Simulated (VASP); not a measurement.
# Cr (P6_3/mmc) in VASP: relaxation of cell and atoms with PBE

Aim: the relaxation of cell and atoms of Cr with PBE.

Program: VASP 6.6.1. These are calculated values, not measurements. Logs are shortened: lines on timing, memory, paths and dates and some standing lists are left out, and cuts for length are marked.

### Step 1. The cell of the first run

The structure is hexagonal, space group P6_3/mmc (No. 194). The conventional cell has a = 2.566 Å, b = 2.566 Å, c = 4.190 Å, α = 90.00°, β = 90.00°, γ = 120.00°. Cr (site symmetry -6m2) has 12 Cr at 2.57 Å within 3.4 Å.

This isn't the form of Cr at room conditions, which is bcc.

### Step 2. Relaxation of cell and atoms, PBE, collinear spin, ferromagnetic start

INCAR

```
PREC     = Accurate       # precision mode
ENCUT    = 600            # plane-wave cutoff, eV
EDIFF    = 1E-7           # SCF threshold, eV
ISMEAR   = 0              # smearing method
SIGMA    = 0.05           # smearing width, eV
LREAL    = False          # projectors in reciprocal space
LASPH    = True           # aspherical terms in the spheres
NELM     = 150            # most SCF steps
ALGO     = Normal         # electronic algorithm
ISIF     = 3              # what is computed and relaxed
LWAVE    = False          # write WAVECAR
LCHARG   = False          # write CHGCAR
ISPIN    = 2              # spin polarisation
MAGMOM   = 2 2            # initial moments
LORBIT   = 11             # projections on sites
LMAXMIX  = 4              # l up to which the mixer works
GGA      = PE             # functional
IBRION   = 2              # ionic algorithm
NSW      = 80             # ionic steps
EDIFFG   = -0.01          # ionic threshold
```

KPOINTS

```
Automatic mesh
0
Gamma
  18 18 10
```

POSCAR

```
Cr
1.0
    2.5656075941      0.0000000000      0.0000000000
   -1.2828037971      2.2218813527      0.0000000000
    0.0000000000      0.0000000000      4.1904924038
Cr
2
Direct
    0.3333333333      0.6666666667      0.7500000000
    0.6666666667      0.3333333333      0.2500000000
```

Potentials or basis: VASP PAW PBE potentials, release 64 (Cr_pv).

Launch:

```bash
> cat potpaw_PBE.64/Cr_pv/POTCAR > POTCAR
> mpirun -np 1 vasp_std > vasp.out
```

OUTCAR:

```text
PREC = Accurate
   ENCUT = 600
   EDIFF = 1E-7
   ISMEAR = 0
   LREAL = False
   LASPH = True
   NELM = 150
   ISIF = 3
   ISPIN = 2
   LORBIT = 11
   GGA = PE
   IBRION = 2
   NSW = 80
   EDIFFG = -0.01

 ion  position               nearest neighbor table
   1  0.333  0.667  0.750-   2 2.57   2 2.57   2 2.57   2 2.57   2 2.57   2 2.57
   2  0.667  0.333  0.250-   1 2.57   1 2.57   1 2.57   1 2.57   1 2.57   1 2.57

  LATTYP: Found a hexagonal cell.
 ALAT       =     2.5656075941
 C/A-ratio  =     1.6333333334

  Lattice vectors:

 A1 = (   2.5656075941,   0.0000000000,   0.0000000000)
 A2 = (  -1.2828037971,   2.2218813527,   0.0000000000)
 A3 = (   0.0000000000,   0.0000000000,   4.1904924038)

Analysis of symmetry for initial positions (statically):
=====================================================================
 Subroutine PRICEL returns:
 Original cell was already a primitive cell.

 Routine SETGRP: Setting up the symmetry group for a
 hexagonal supercell.

 Subroutine GETGRP returns: Found 24 space group operations
 (whereof 12 operations were pure point group operations)
 out of a pool of 24 trial point group operations.

The static configuration has the point symmetry D_3d.
 The point group associated with its full space group is D_6h.

Analysis of symmetry for dynamics (positions and initial velocities):
=====================================================================
 Subroutine PRICEL returns:
 Original cell was already a primitive cell.

 Routine SETGRP: Setting up the symmetry group for a
 hexagonal supercell.

 Subroutine GETGRP returns: Found 24 space group operations
 (whereof 12 operations were pure point group operations)
 out of a pool of 24 trial point group operations.

The dynamic configuration has the point symmetry D_3d.
 The point group associated with its full space group is D_6h.

Analysis of structural, dynamic, and magnetic symmetry:
=====================================================================
 Subroutine PRICEL returns:
 Original cell was already a primitive cell.

 Routine SETGRP: Setting up the symmetry group for a
 hexagonal supercell.

 Subroutine GETGRP returns: Found 24 space group operations
 (whereof 12 operations were pure point group operations)
 out of a pool of 24 trial point group operations.

The overall configuration has the point symmetry D_3d.
 The point group associated with its full space group is D_6h.

 Subroutine INISYM returns: Found 24 space group operations
 (whereof 12 operations are pure point group operations),
 and found     1 'primitive' translations

[... 109 lines left out ...]
   ISMEAR =     0;   SIGMA  =   0.05  broadening in eV -4-tet -1-fermi 0-gaus
   EFERMI_NEDOS =   21; number of points for ismear=-14 and -15
   IALGO  =     38    algorithm
   IMIX   =      4    mixing-type and parameters
     AMIX     =   0.40;   BMIX     =  1.00
     AMIX_MAG =   1.60;   BMIX_MAG =  1.00
  volume/ion in A,a.u.               =      11.94        80.60
  Fermi-wavevector in a.u.,A,eV,Ry     =   1.639658  3.098504 36.578955  2.688477
  Thomas-Fermi vector in A             =   2.730427
   LORBIT       =     11    0 simple, 1 ext, 2 COOP (PROOUT), +10 PAW based schemes
   GGA     = PE    functional components
   LHFCALC =     F    Hartree Fock is set to
   AEXX    =    0.0000 exact exchange contribution
   IVDW    =     0    specifies the selected vdW correction
   LEPSILON=     F    determine dielectric tensor
   LRPA    =     F    only Hartree local field effects (RPA)
 conjugate gradient relaxation of ions
 spin polarized calculation
 Gauss-broadening in eV      SIGMA  =   0.05
  energy-cutoff  :      600.00
  volume of cell :       23.89
 maximum number of plane-waves:       818
   NGX = 11   NGY = 11   NGZ = 17

--------------------------------------- Ionic step        1  -------------------------------------------

 number of electron      24.0000007 magnetization       0.5567482

 Free energy of the ion-electron system (eV)
  ---------------------------------------------------
  ext. energy  EPLUGINS =         0.00000000
  ---------------------------------------------------
  free energy    TOTEN  =       -18.12774726 eV

  energy without entropy =      -18.12225476  energy(sigma->0) =      -18.12500101

------------------------ aborting loop because EDIFF is reached ----------------------------------------

  FORCE on cell =-STRESS in cart. coord.  units (eV):
  Direction    XX          YY          ZZ          XY          YZ          ZX
  --------------------------------------------------------------------------------------
  -------------------------------------------------------------------------------------
  Total       -0.8263186     -0.8263186      1.0802886      0.0000000      0.0000000      0.0000000
  in kB      -55.4219730    -55.4219730     72.4559755      0.0000000      0.0000000      0.0000000
  external PRESSURE =     -12.7959902 kB  Pullay stress =       0.0000000 kB
[... 289 lines left out ...]
 number of electron      24.0000020 magnetization      -0.0000003

 number of electron      24.0000020 magnetization       0.0000000

 Free energy of the ion-electron system (eV)
  ---------------------------------------------------
  ext. energy  EPLUGINS =         0.00000000
  ---------------------------------------------------
  free energy    TOTEN  =       -18.22769879 eV

  energy without entropy =      -18.22460366  energy(sigma->0) =      -18.22615122

 E-fermi :  10.4112     XC(G=0): -13.4821

 val. band max:       10.3968515753   @ k =   0.3889   0.0000   0.0000
 cond. band min:      10.4140533539   @ k =   0.2778   0.2778   0.2000
 fundamental gap:      0.0172017786
 Fermi energy:        10.4111771967

 spin component 1

 k-point     1 :       0.0000    0.0000    0.0000
  band No.  band energies     occupation
      1     -32.8528      1.00000
      2     -32.1921      1.00000
      3     -32.0178      1.00000
      4     -32.0178      1.00000
      5     -31.9556      1.00000
      6     -31.9556      1.00000
[... 493 lines left out ...]
     17      14.6410      0.00000
     18      17.7046      0.00000

 [... further k-points ...]

 spin component 2

 k-point     1 :       0.0000    0.0000    0.0000
  band No.  band energies     occupation
      1     -32.8528      1.00000
      2     -32.1921      1.00000
      3     -32.0178      1.00000
      4     -32.0178      1.00000
      5     -31.9556      1.00000
      6     -31.9556      1.00000
[... 524 lines left out ...]
  FREE ENERGIE OF THE ION-ELECTRON SYSTEM (eV)
  ---------------------------------------------------
  free  energy   TOTEN  =       -18.2276987894 eV

  energy  without entropy=      -18.2246036558  energy(sigma->0) =      -18.22615122

 reached required accuracy - stopping structural energy minimisation

 total charge

# of ion       s       p       d       tot
------------------------------------------
    1        0.442   6.372   4.214  11.028
    2        0.442   6.372   4.214  11.028
--------------------------------------------------
tot          0.883  12.744   8.428  22.055

 magnetization (x)

# of ion       s       p       d       tot
------------------------------------------
    1        0.000  -0.000   0.000   0.000
    2        0.000  -0.000   0.000   0.000
--------------------------------------------------
tot          0.000  -0.000   0.000   0.000
```

CONTCAR:

```text
Cr
   1.00000000000000
     2.4819453754102634    0.0000000000019404   -0.0000000000000000
    -1.2409726877518210    2.1494277459700486   -0.0000000000000000
     0.0000000000000000    0.0000000000000000    4.4579669931444910
  Cr
     2
Direct
     0.3333333332999970    0.6666666667000030    0.7500000000000000
     0.6666666667000030    0.3333333332999970    0.2500000000000000

  0.00000000E+00  0.00000000E+00  0.00000000E+00
  0.00000000E+00  0.00000000E+00  0.00000000E+00
```

It took 9.8 min on 1 thread of Intel Xeon 6975P-C (Granite Rapids), shared host; peak memory 0.31 GiB.

What came out:

| Property | Result |
| --- | --- |
| Free energy | -18.2277 eV |
| Relaxed volume | 11.89 Å³/atom |
| Relaxed cell | a = 2.482 Å, b = 2.482 Å, c = 4.458 Å, α = 90.00°, β = 90.00°, γ = 120.00° |
| Space group after relaxing (to 0.1 Å) | P6_3/mmc (No. 194) |
| Energy gained by relaxing | 50.0 meV/atom |
| Ionic steps | 9 |
| Pressure after relaxing | -0.1 GPa |
| Band gap on the k mesh | zero (filled and empty bands overlap) |
| Net moment | 0.00 μB per cell |
| Valence electrons inside the program's atomic spheres | Cr 11.03 |

Stress tensor (GPa, compression positive):
```
-0.03  0.00  0.00
 0.00 -0.03  0.00
 0.00  0.00 -0.12
```

Step by step:
| step | energy change (eV) | largest force (eV/Å) | pressure (GPa) | volume (Å³) |
| --- | --- | --- | --- | --- |
| 1 | 0.0000 | 0.0000 | -1.28 | 23.89 |
| 2 | -0.0652 | 0.0000 | 1.91 | 23.54 |
| 3 | 0.1397 | 0.0000 | 20.98 | 22.34 |
| 4 | -0.0873 | 0.0000 | 4.48 | 23.32 |
| 5 | -0.0890 | 0.0000 | 5.85 | 23.21 |
| 6 | -0.0876 | 0.0000 | -1.69 | 24.02 |
| 7 | -0.0975 | 0.0000 | 2.02 | 23.60 |
| 8 | -0.0997 | 0.0000 | -0.66 | 23.84 |
| 9 | -0.1000 | 0.0000 | -0.06 | 23.78 |

Final structure:
```
CELL_PARAMETERS angstrom
2.48195 0.00000 0.00000
-1.24097 2.14943 0.00000
0.00000 0.00000 4.45797
ATOMIC_POSITIONS crystal
Cr 0.33333 0.66667 0.75000
Cr 0.66667 0.33333 0.25000
```

Levels at points of the mesh, in eV from the Fermi level:
Spin up:
| k point | band 8 | band 9 | band 10 | band 11 | band 12 | band 13 | band 14 | band 15 | band 16 | band 17 |
| --- | --- | --- | --- | --- | --- | --- | --- | --- | --- | --- |
| (0.00, 0.00, 0.00) | -4.07 | -1.25 | -0.35 | -0.35 | -0.29 | -0.03 | -0.03 | 1.08 | 1.08 | 2.18 |
| (0.50, 0.00, 0.00) | -3.46 | -3.40 | -0.96 | -0.58 | -0.31 | -0.13 | 2.27 | 2.83 | 2.95 | 4.09 |
| (0.00, 0.00, 0.50) | -5.64 | -1.64 | -1.64 | -0.33 | -0.33 | -0.33 | -0.33 | 1.79 | 1.79 | 1.79 |
| (0.50, 0.00, 0.50) | -3.92 | -2.48 | -2.48 | 0.94 | 0.94 | 1.28 | 1.28 | 2.89 | 2.89 | 3.44 |
Spin down:
| k point | band 9 | band 10 | band 11 | band 12 | band 13 | band 14 | band 15 | band 16 |
| --- | --- | --- | --- | --- | --- | --- | --- | --- |
| (0.00, 0.00, 0.00) | -1.25 | -0.35 | -0.35 | -0.29 | -0.03 | -0.03 | 1.08 | 1.08 |
| (0.50, 0.00, 0.00) | -3.40 | -0.96 | -0.58 | -0.31 | -0.13 | 2.27 | 2.83 | 2.95 |
| (0.00, 0.00, 0.50) | -1.64 | -1.64 | -0.33 | -0.33 | -0.33 | -0.33 | 1.79 | 1.79 |
| (0.50, 0.00, 0.50) | -2.48 | -2.48 | 0.94 | 0.94 | 1.28 | 1.28 | 2.89 | 2.89 |

Caveat: the moments typed at the start vanished in this run.
